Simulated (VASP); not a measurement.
# SnBi3 (I4/mmm) in VASP: single point with LDA

Aim: the single point of SnBi3 with LDA.

Program: VASP 6.6.1. These are calculated values, not measurements. Logs are shortened: lines on timing, memory, paths and dates and some standing lists are left out, and cuts for length are marked.

## 1. The cell of the first run

The structure is tetragonal, space group I4/mmm (No. 139). Conventional cell: a = 4.613 Å, b = 4.613 Å, c = 10.876 Å, α = 90.00°, β = 90.00°, γ = 90.00°. Within 4.3 Å of Sn (site symmetry 4/mmm) lie 12 Bi at 3.26 to 3.57 Å. Within 4.3 Å of Bi (site symmetry 4/mmm) lie 4 Sn at 3.26 Å and 8 Bi at 3.57 Å. Within 4.3 Å of Bi (site symmetry -4m2) lie 8 Bi at 3.26 to 3.57 Å and 4 Sn at 3.57 Å.

## 2. Single point, LDA

INCAR

```
PREC     = Accurate       # precision mode
ENCUT    = 520            # plane-wave cutoff, eV
EDIFF    = 1E-7           # SCF threshold, eV
ISMEAR   = 0              # smearing method
SIGMA    = 0.1            # smearing width, eV
LREAL    = False          # projectors in reciprocal space
LASPH    = True           # aspherical terms in the spheres
NELM     = 60             # most SCF steps
ALGO     = Fast           # electronic algorithm
ISIF     = 2              # what is computed and relaxed
LWAVE    = False          # write WAVECAR
LCHARG   = False          # write CHGCAR
GGA      = CA             # functional
NBANDS   = 38             # bands
```

KPOINTS

```
Automatic mesh
0
Gamma
  12 12 12
```

POSCAR

```
SnBi3
1.0
   -2.3065667574      2.3065667574      5.4380004310
    2.3065667574     -2.3065667574      5.4380004310
    2.3065667574      2.3065667574     -5.4380004310
Sn Bi
1 3
Direct
    0.0000000000      0.0000000000      0.0000000000
    0.5000000000      0.5000000000      0.0000000000
    0.2500000000      0.7500000000      0.5000000000
    0.7500000000      0.2500000000      0.5000000000
```

Potentials or basis: VASP PAW LDA potentials, release 64 (Sn_d, Bi_d).

Command:

```console
> cat potpaw_LDA.64/Sn_d/POTCAR potpaw_LDA.64/Bi_d/POTCAR > POTCAR
> mpirun -np 1 vasp_std > vasp.out
```

OUTCAR:

```text
PREC = Accurate
   ENCUT = 520
   EDIFF = 1E-7
   ISMEAR = 0
   LREAL = False
   LASPH = True
   NELM = 60
   ISIF = 2
   GGA = CA

 ion  position               nearest neighbor table
   1  0.000  0.000  0.000-   2 3.26   2 3.26   2 3.26   2 3.26   4 3.57   4 3.57   3 3.57   3 3.57
                             4 3.57   3 3.57   4 3.57   3 3.57
   2  0.500  0.500  0.000-   1 3.26   1 3.26   1 3.26   1 3.26   3 3.57   3 3.57   4 3.57   4 3.57
                             4 3.57   3 3.57   4 3.57   3 3.57
   3  0.250  0.750  0.500-   4 3.26   4 3.26   4 3.26   4 3.26   1 3.57   1 3.57   2 3.57   2 3.57
                             2 3.57   1 3.57   2 3.57   1 3.57
   4  0.750  0.250  0.500-   3 3.26   3 3.26   3 3.26   3 3.26   2 3.57   2 3.57   1 3.57   1 3.57
                             2 3.57   1 3.57   2 3.57   1 3.57

  LATTYP: Found a body centered tetragonal cell.
 ALAT       =     4.6131335148
 C/A-ratio  =     2.3576167538

  Lattice vectors:

 A1 = (  -2.3065667574,   2.3065667574,   5.4380004310)
 A2 = (   2.3065667574,  -2.3065667574,   5.4380004310)
 A3 = (   2.3065667574,   2.3065667574,  -5.4380004310)

Analysis of symmetry for initial positions (statically):
=====================================================================
 Subroutine PRICEL returns:
 Original cell was already a primitive cell.

 Routine SETGRP: Setting up the symmetry group for a
 body centered tetragonal supercell.

 Subroutine GETGRP returns: Found 16 space group operations
 (whereof 16 operations were pure point group operations)
 out of a pool of 16 trial point group operations.

The static configuration has the point symmetry D_4h.

Analysis of symmetry for dynamics (positions and initial velocities):
=====================================================================
 Subroutine PRICEL returns:
 Original cell was already a primitive cell.

 Routine SETGRP: Setting up the symmetry group for a
 body centered tetragonal supercell.

 Subroutine GETGRP returns: Found 16 space group operations
 (whereof 16 operations were pure point group operations)
 out of a pool of 16 trial point group operations.

The dynamic configuration has the point symmetry D_4h.

 Subroutine INISYM returns: Found 16 space group operations
 (whereof 16 operations are pure point group operations),
 and found     1 'primitive' translations

----------------------------------------------------------------------------------------

                                     Primitive cell

  volume of cell :     115.7261

  direct lattice vectors                    reciprocal lattice vectors
    -2.306566757  2.306566757  5.438000431     0.000000000  0.216772395  0.091945561
     2.306566757 -2.306566757  5.438000431     0.216772395  0.000000000  0.091945561
     2.306566757  2.306566757 -5.438000431     0.216772395  0.216772395  0.000000000

  length of vectors
     6.341320769  6.341320769  6.341320769     0.235466043  0.235466043  0.306562461

  position of ions in fractional coordinates (direct lattice)
     0.000000000  0.000000000  0.000000000
     0.500000000  0.500000000  0.000000000
     0.250000000  0.750000000  0.500000000
     0.750000000  0.250000000  0.500000000

  ion indices of the primitive-cell ions
   primitive index   ion index
                 1           1
                 2           2
                 3           3
                 4           4

----------------------------------------------------------------------------------------

 KPOINTS: Automatic mesh

Automatic generation of k-mesh.
 Grid dimensions read from file:
 generate k-points for:   12   12   12

 Generating k-lattice:

  Cartesian coordinates                     Fractional coordinates (reciprocal lattice)
     0.000000000  0.018064366  0.007662130     0.083333333  0.000000000 -0.000000000
     0.018064366  0.000000000  0.007662130     0.000000000  0.083333333 -0.000000000
     0.018064366  0.018064366  0.000000000     0.000000000  0.000000000  0.083333333

  Length of vectors
     0.019622170  0.019622170  0.025546872

  Shift w.r.t. Gamma in fractional coordinates (k-lattice)
     0.000000000  0.000000000  0.000000000

 Subroutine IBZKPT returns following result:
 ===========================================

 Found    163 irreducible k-points:

 Following reciprocal coordinates:
            Coordinates               Weight
  0.000000  0.000000  0.000000      1.000000
  0.083333  0.000000  0.000000      8.000000
  0.166667  0.000000  0.000000      8.000000
  0.250000  0.000000  0.000000      8.000000
  0.333333  0.000000  0.000000      8.000000
  0.416667  0.000000  0.000000      8.000000
[... 16 lines left out ...]
  0.500000  0.166667  0.000000     16.000000
 -0.416667  0.166667  0.000000     16.000000
 [... further k-points ...]
   k-points           NKPTS =    163   k-points in BZ     NKDIM =    163   number of bands    NBANDS=     38
   number of dos      NEDOS =    301   number of ions     NIONS =      4
   total plane-waves  NPLWV = 110592
   dimension x,y,z NGX =    48 NGY =   48 NGZ =   48
   dimension x,y,z NGXF=    96 NGYF=   96 NGZF=   96
   ions per type =               1   3
   NGX,Y,Z   is equivalent  to a cutoff of  12.58, 12.58, 12.58 a.u.
   NGXF,Y,Z  is equivalent  to a cutoff of  25.17, 25.17, 25.17 a.u.
 SYSTEM =  unknown system
   PREC   = accura    normal or accurate (medium, high low for compatibility)
   ISTART =      0    job   : 0-new  1-cont  2-samecut
   ICHARG =      2    charge: 1-file 2-atom 10-const
   ISPIN  =      1    spin polarized calculation?
   LNONCOLLINEAR =      F non collinear calculations
   LSORBIT =      F    spin-orbit coupling
   LASPH  =      T    aspherical Exc in radial PAW
   ENCUT  =  520.0 eV  38.22 Ry    6.18 a.u.  11.79 11.79 11.79*2*pi/ulx,y,z
   NELM   =     60;   NELMIN=  2; NELMDL= -5     # of ELM steps
   EDIFF  = 0.1E-06   stopping-criterion for ELM
   LREAL  =      F    real-space projection
   EDIFFG = 0.1E-05   stopping-criterion for IOM
   NSW    =      0    number of steps for IOM
   IBRION =     -1    ionic relax: 0-MD 1-quasi-New 2-CG
   NFREE  =      0    steps in history (QN), initial steepest desc. (CG)
   ISIF   =      2    stress and relaxation
   ISYM   =      2    0-nonsym 1-usesym 2-fastsym
   POTIM  = 0.5000    time-step for ionic-motion
   TEBEG  =    0.0;   TEEND  =   0.0 temperature during run
   PSTRESS=    0.0 pullay stress
   NELECT =      59.0000    total number of electrons
   NUPDOWN=      -1.0000    fix difference up-down
   EMIN   =  10.00;   EMAX   =-10.00  energy-range for DOS
   EFERMI =   0.00;   METHOD = LEGACY
   ISMEAR =     0;   SIGMA  =   0.10  broadening in eV -4-tet -1-fermi 0-gaus
   EFERMI_NEDOS =   21; number of points for ismear=-14 and -15
   IALGO  =     68    algorithm
   IMIX   =      4    mixing-type and parameters
     AMIX     =   0.40;   BMIX     =  1.00
     AMIX_MAG =   1.60;   BMIX_MAG =  1.00
  volume/ion in A,a.u.               =      28.93       195.24
  Fermi-wavevector in a.u.,A,eV,Ry     =   1.307821  2.471424 23.271358  1.710397
  Thomas-Fermi vector in A             =   2.438530
   LORBIT       =      0    0 simple, 1 ext, 2 COOP (PROOUT), +10 PAW based schemes
   GGA     = CA    functional components
   LHFCALC =     F    Hartree Fock is set to
   AEXX    =    0.0000 exact exchange contribution
   IVDW    =     0    specifies the selected vdW correction
   LEPSILON=     F    determine dielectric tensor
   LRPA    =     F    only Hartree local field effects (RPA)
 non-spin polarized calculation
 RMM-DIIS sequential band-by-band and
 Gauss-broadening in eV      SIGMA  =   0.10
  energy-cutoff  :      520.00
  volume of cell :      115.73
 maximum number of plane-waves:      3148
   NGX = 23   NGY = 23   NGZ = 23

 number of electron      59.0000006 magnetization

 Free energy of the ion-electron system (eV)
  ---------------------------------------------------
  ext. energy  EPLUGINS =         0.00000000
  ---------------------------------------------------
  free energy    TOTEN  =       -17.68645076 eV

  energy without entropy =      -17.67410715  energy(sigma->0) =      -17.68027895

 E-fermi :   8.3041     XC(G=0): -10.7340

 val. band max:        8.2978795848   @ k =   0.2500   0.2500   0.0000
 cond. band min:       8.3051846754   @ k =   0.4167   0.3333   0.0833
 fundamental gap:      0.0073050907
 Fermi energy:         8.3040958724

 k-point     1 :       0.0000    0.0000    0.0000
  band No.  band energies     occupation
      1     -14.8759      2.00000
      2     -14.7450      2.00000
      3     -14.7449      2.00000
      4     -14.6934      2.00000
      5     -14.6934      2.00000
      6     -14.6745      2.00000
[... 30 lines left out ...]
     37      14.2134      0.00000
     38      15.0256      0.00000

 k-point     2 :       0.0833    0.0000    0.0000
  band No.  band energies     occupation
      1     -14.8690      2.00000
      2     -14.7434      2.00000
      3     -14.7408      2.00000
      4     -14.6969      2.00000
      5     -14.6958      2.00000
      6     -14.6719      2.00000
[... 30 lines left out ...]
     37      14.6097      0.00000
     38      15.3955      0.00000

 k-point     3 :       0.1667    0.0000    0.0000
  band No.  band energies     occupation
      1     -14.8486      2.00000
      2     -14.7373      2.00000
      3     -14.7309      2.00000
      4     -14.7004      2.00000
      5     -14.7001      2.00000
      6     -14.6676      2.00000
[... 30 lines left out ...]
     37      14.3526      0.00000
     38      15.5170      0.00000

 k-point     4 :       0.2500    0.0000    0.0000
  band No.  band energies     occupation
      1     -14.8160      2.00000
      2     -14.7290      2.00000
      3     -14.7160      2.00000
      4     -14.7047      2.00000
      5     -14.6969      2.00000
      6     -14.6665      2.00000
[... 30 lines left out ...]
     37      13.7041      0.00000
     38      15.3061      0.00000
[... 703 lines left out ...]
      4     -14.6906      2.00000
      5     -14.6731      2.00000
      6     -14.6702      2.00000
[... 30 lines left out ...]
     37      14.9465      0.00000
     38      16.1331      0.00000

 k-point    23 :       0.5000    0.1667    0.0000
  band No.  band energies     occupation
      1     -14.7278      2.00000
      2     -14.7221      2.00000
      3     -14.7122      2.00000
      4     -14.7070      2.00000
      5     -14.6703      2.00000
      6     -14.6554      2.00000
[... 30 lines left out ...]
     37      15.7596      0.00000
     38      16.0982      0.00000

 k-point    24 :      -0.4167    0.1667    0.0000
  band No.  band energies     occupation
      1     -14.7571      2.00000
      2     -14.7160      2.00000
      3     -14.7020      2.00000
      4     -14.6941      2.00000
      5     -14.6739      2.00000
      6     -14.6552      2.00000
[... 30 lines left out ...]
     37      15.2866      0.00000
     38      15.5624      0.00000

 [... further k-points ...]

------------------------ aborting loop because EDIFF is reached ----------------------------------------

  FORCE on cell =-STRESS in cart. coord.  units (eV):
  Direction    XX          YY          ZZ          XY          YZ          ZX
  --------------------------------------------------------------------------------------
  -------------------------------------------------------------------------------------
  Total        0.0645830      0.0645830      0.0219588      0.0000000      0.0000000     -0.0000000
  in kB        0.8941235      0.8941235      0.3040104      0.0000000      0.0000000     -0.0000000
  external PRESSURE =       0.6974191 kB  Pullay stress =       0.0000000 kB

 VOLUME and BASIS-vectors are now :
 -----------------------------------------------------------------------------
  energy-cutoff  :      520.00
  volume of cell :      115.73
      direct lattice vectors                 reciprocal lattice vectors
    -2.306566757  2.306566757  5.438000431     0.000000000  0.216772395  0.091945561
     2.306566757 -2.306566757  5.438000431     0.216772395  0.000000000  0.091945561
     2.306566757  2.306566757 -5.438000431     0.216772395  0.216772395  0.000000000

 POSITION                                       TOTAL-FORCE (eV/Angst)
 -----------------------------------------------------------------------------------
      0.00000      0.00000      0.00000         0.000000      0.000000     -0.000000
      0.00000      0.00000      5.43800         0.000000      0.000000     -0.000000
      2.30657      0.00000      2.71900        -0.000000      0.000000     -0.000000
      0.00000      2.30657      2.71900         0.000000     -0.000000      0.000000
 -----------------------------------------------------------------------------------
    total drift:                                0.000000     -0.000000      0.000000

  FREE ENERGIE OF THE ION-ELECTRON SYSTEM (eV)
  ---------------------------------------------------
  free  energy   TOTEN  =       -17.6864507565 eV

  energy  without entropy=      -17.6741071487  energy(sigma->0) =      -17.68027895
```

Run time: 8.7 min. Hardware: 1 thread of Intel Xeon 6975P-C (Granite Rapids), shared host; peak memory 0.67 GiB.

What came out:

* Free energy: -17.6865 eV
* Pressure: 0.1 GPa
* Band gap on the k mesh: zero (an odd number of electrons rules out a gap without spin polarisation)

Caveat: spin-orbit coupling is left out, which moves the levels of the heavy elements.
